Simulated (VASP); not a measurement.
# Zr3S2 (Cmmm) in VASP: single point with PBE

Aim: the single point of Zr3S2 with PBE.

All numbers are computed with VASP 6.6.1; they aren't measurements. Logs are shortened: lines on timing, memory, paths and dates and some standing lists are left out, and cuts for length are marked.

**1. The cell of the first run**

It takes space group Cmmm (No. 65, orthorhombic). The conventional cell has a = 6.567 Å, b = 8.249 Å, c = 4.660 Å, α = 90.00°, β = 90.00°, γ = 90.00°. Within 3.7 Å of Zr (site symmetry m2m) lie 6 Zr at 2.65 to 3.60 Å and 4 S at 2.68 to 3.64 Å. Zr (site symmetry mmm) has 2 S at 2.33 Å and 2 Zr at 2.80 Å within 3.1 Å. Within 3.5 Å of S (site symmetry mmm) lie 4 Zr at 2.68 Å and 2 S at 3.28 Å. S (site symmetry mmm) has 2 Zr at 2.33 Å within 3.1 Å.

The cell was generated, and may not be a known phase.

**2. Single point, PBE**

Contents of INCAR:

```
SYSTEM = Zr3S2
  PREC = Accurate
  ENCUT = 500
  EDIFF = 1E-6
  ISMEAR = 0
  SIGMA = 0.2
  LREAL = .False.
  LASPH = .True.
  NELM = 120
  ALGO = Normal
  ISIF = 2
  LWAVE = .False.
  LCHARG = .False.
  GGA = PE
  NBANDS = 32
  GGA_COMPAT = .False.
```

Contents of KPOINTS:

```
Automatic mesh
0
Gamma
  3 3 4
  0 0 0
```

Contents of POSCAR:

```
Zr3S2
1.0
    4.1243358771     -3.2835191442      0.0000000000
    4.1243358771      3.2835191442      0.0000000000
    0.0000000000      0.0000000000      4.6604145244
Zr S
3 2
Direct
    0.8392568565      0.8392568565      0.5000000000
    0.1607431435      0.1607431435      0.5000000000
    0.5000000000      0.5000000000      0.5000000000
    0.0000000000      0.0000000000      0.0000000000
    0.5000000000      0.5000000000      0.0000000000
```

Potentials or basis: VASP PAW PBE potentials, release 64 (Zr_sv, S).

On the command line:

```bash
> cat potpaw_PBE.64/Zr_sv/POTCAR potpaw_PBE.64/S/POTCAR > POTCAR
> mpirun -np 1 vasp_std > vasp.out
```

OUTCAR:

```text
SYSTEM = Zr3S2
   PREC = Accurate
   ENCUT = 500
   EDIFF = 1E-6
   ISMEAR = 0
   LREAL = .False.
   LASPH = .True.
   NELM = 120
   ISIF = 2
   GGA = PE

 ion  position               nearest neighbor table
   1  0.839  0.839  0.500-   2 2.65   4 2.68   4 2.68   3 2.80   3 3.54   3 3.54   2 3.60   2 3.60

   2  0.161  0.161  0.500-   1 2.65   4 2.68   4 2.68   3 2.80   3 3.54   3 3.54   1 3.60   1 3.60

   3  0.500  0.500  0.500-   5 2.33   5 2.33   1 2.80   2 2.80   2 3.54   2 3.54   1 3.54   1 3.54

   4  0.000  0.000  0.000-   1 2.68   2 2.68   1 2.68   2 2.68
   5  0.500  0.500  0.000-   3 2.33   3 2.33

  LATTYP: Found a base centered orthorhombic cell.
 ALAT       =     6.5670382884
 B/A-ratio  =     1.2560718229
 C/A-ratio  =     0.7096676340

  Lattice vectors:

 A1 = (  -4.1243358771,  -3.2835191442,   0.0000000000)
 A2 = (   4.1243358771,  -3.2835191442,   0.0000000000)
 A3 = (   0.0000000000,   0.0000000000,   4.6604145244)

Analysis of symmetry for initial positions (statically):
=====================================================================
 Subroutine PRICEL returns:
 Original cell was already a primitive cell.

 Routine SETGRP: Setting up the symmetry group for a
 base centered orthorhombic supercell.

 Subroutine GETGRP returns: Found  8 space group operations
 (whereof  8 operations were pure point group operations)
 out of a pool of  8 trial point group operations.

The static configuration has the point symmetry D_2h.

Analysis of symmetry for dynamics (positions and initial velocities):
=====================================================================
 Subroutine PRICEL returns:
 Original cell was already a primitive cell.

 Routine SETGRP: Setting up the symmetry group for a
 base centered orthorhombic supercell.

 Subroutine GETGRP returns: Found  8 space group operations
 (whereof  8 operations were pure point group operations)
 out of a pool of  8 trial point group operations.

The dynamic configuration has the point symmetry D_2h.

 Subroutine INISYM returns: Found  8 space group operations
 (whereof  8 operations are pure point group operations),
 and found     1 'primitive' translations

----------------------------------------------------------------------------------------

[... 83 lines left out ...]
   ENCUT  =  500.0 eV  36.75 Ry    6.06 a.u.   9.61  9.61  8.50*2*pi/ulx,y,z
   NELM   =    120;   NELMIN=  2; NELMDL= -5     # of ELM steps
   EDIFF  = 0.1E-05   stopping-criterion for ELM
   LREAL  =      F    real-space projection
   EDIFFG = 0.1E-04   stopping-criterion for IOM
   NSW    =      0    number of steps for IOM
   IBRION =     -1    ionic relax: 0-MD 1-quasi-New 2-CG
   NFREE  =      0    steps in history (QN), initial steepest desc. (CG)
   ISIF   =      2    stress and relaxation
   ISYM   =      2    0-nonsym 1-usesym 2-fastsym
   POTIM  = 0.5000    time-step for ionic-motion
   TEBEG  =    0.0;   TEEND  =   0.0 temperature during run
   PSTRESS=    0.0 pullay stress
   NELECT =      48.0000    total number of electrons
   NUPDOWN=      -1.0000    fix difference up-down
   EMIN   =  10.00;   EMAX   =-10.00  energy-range for DOS
   EFERMI =   0.00;   METHOD = LEGACY
   ISMEAR =     0;   SIGMA  =   0.20  broadening in eV -4-tet -1-fermi 0-gaus
   EFERMI_NEDOS =   21; number of points for ismear=-14 and -15
   IALGO  =     38    algorithm
   IMIX   =      4    mixing-type and parameters
     AMIX     =   0.40;   BMIX     =  1.00
     AMIX_MAG =   1.60;   BMIX_MAG =  1.00
  volume/ion in A,a.u.               =      25.25       170.36
  Fermi-wavevector in a.u.,A,eV,Ry     =   1.186058  2.241324 19.139767  1.406733
  Thomas-Fermi vector in A             =   2.322239
   LORBIT       =      0    0 simple, 1 ext, 2 COOP (PROOUT), +10 PAW based schemes
   GGA     = PE    functional components
   LHFCALC =     F    Hartree Fock is set to
   AEXX    =    0.0000 exact exchange contribution
   IVDW    =     0    specifies the selected vdW correction
   LEPSILON=     F    determine dielectric tensor
   LRPA    =     F    only Hartree local field effects (RPA)
 non-spin polarized calculation
 Gauss-broadening in eV      SIGMA  =   0.20
  energy-cutoff  :      500.00
  volume of cell :      126.23
 maximum number of plane-waves:      3214
 NGX is ok and might be reduce to    40

 number of electron      47.9999997 magnetization

 Free energy of the ion-electron system (eV)
  ---------------------------------------------------
  ext. energy  EPLUGINS =         0.00000000
  ---------------------------------------------------
  free energy    TOTEN  =       -34.62295026 eV

  energy without entropy =      -34.55398242  energy(sigma->0) =      -34.58846634

 E-fermi :   6.1222     XC(G=0):  -9.7218

 val. band max:        6.0428771134   @ k =  -0.3333   0.3333   0.2500
 cond. band min:       6.1368080151   @ k =  -0.3333   0.3333   0.5000
 fundamental gap:      0.0939309018
 Fermi energy:         6.1221566154

 k-point     1 :       0.0000    0.0000    0.0000
  band No.  band energies     occupation
      1     -43.2163      2.00000
      2     -43.0218      2.00000
      3     -42.2632      2.00000
      4     -21.7425      2.00000
      5     -21.4795      2.00000
      6     -21.2813      2.00000
[... 409 lines left out ...]
     31       8.7214      0.00000
     32       9.1985      0.00000

------------------------ aborting loop because EDIFF is reached ----------------------------------------

  FORCE on cell =-STRESS in cart. coord.  units (eV):
  Direction    XX          YY          ZZ          XY          YZ          ZX
  --------------------------------------------------------------------------------------
  -------------------------------------------------------------------------------------
  Total        0.1244160     -0.2084968      0.5314581      0.0000000      0.0000000      0.0000000
  in kB        1.5792054     -2.6464394      6.7457695      0.0000000      0.0000000      0.0000000
  external PRESSURE =       1.8928452 kB  Pullay stress =       0.0000000 kB

 VOLUME and BASIS-vectors are now :
 -----------------------------------------------------------------------------
  energy-cutoff  :      500.00
  volume of cell :      126.23
      direct lattice vectors                 reciprocal lattice vectors
     4.124335877 -3.283519144  0.000000000     0.121231639 -0.152275646  0.000000000
     4.124335877  3.283519144  0.000000000     0.121231639  0.152275646  0.000000000
     0.000000000  0.000000000  4.660414524     0.000000000  0.000000000  0.214573188

 POSITION                                       TOTAL-FORCE (eV/Angst)
 -----------------------------------------------------------------------------------
      6.92275      0.00000      2.33021         0.020213     -0.000000     -0.000000
      1.32592      0.00000      2.33021        -0.020213     -0.000000      0.000000
      4.12434      0.00000      2.33021         0.000000     -0.000000      0.000000
      0.00000      0.00000      0.00000         0.000000     -0.000000      0.000000
      4.12434      0.00000      0.00000         0.000000      0.000000      0.000000
 -----------------------------------------------------------------------------------
    total drift:                               -0.000000     -0.000000      0.000000

  FREE ENERGIE OF THE ION-ELECTRON SYSTEM (eV)
  ---------------------------------------------------
  free  energy   TOTEN  =       -34.6229502573 eV

  energy  without entropy=      -34.5539824190  energy(sigma->0) =      -34.58846634
```

stdout:

```text
POSCAR found type information on POSCAR ZrS
 POSCAR found :  2 types and       5 ions
 scaLAPACK will be used
 LDA part: xc-table for (Slater+PW92), standard interpolation
 POSCAR, INCAR and KPOINTS ok, starting setup
 FFT: planning ... GRIDC
 FFT: planning ... GRID_SOFT
 FFT: planning ... GRID
 WAVECAR not read
 entering main loop
```

Wall time 48 s (1 thread of Intel Xeon 8481C, shared host); peak memory 0.23 GiB.

Results:

- Free energy: -34.6230 eV
- Pressure: 0.2 GPa
- Largest force: 0.020 eV/Å
- Band gap on the k mesh: zero (bands 24 and 25 overlap by 0.87 eV)

Forces in eV/Å, atoms in the order of the input:
```
Zr   0.020  0.000  0.000
Zr  -0.020  0.000  0.000
Zr   0.000  0.000  0.000
S    0.000  0.000  0.000
S    0.000  0.000  0.000
```

Caveat: the k points lie up to 0.41 Å⁻¹ apart, too coarse for converged energies and pressures of a metal.

The gap in the log of VASP goes by the Fermi energy; the results here count the filled bands.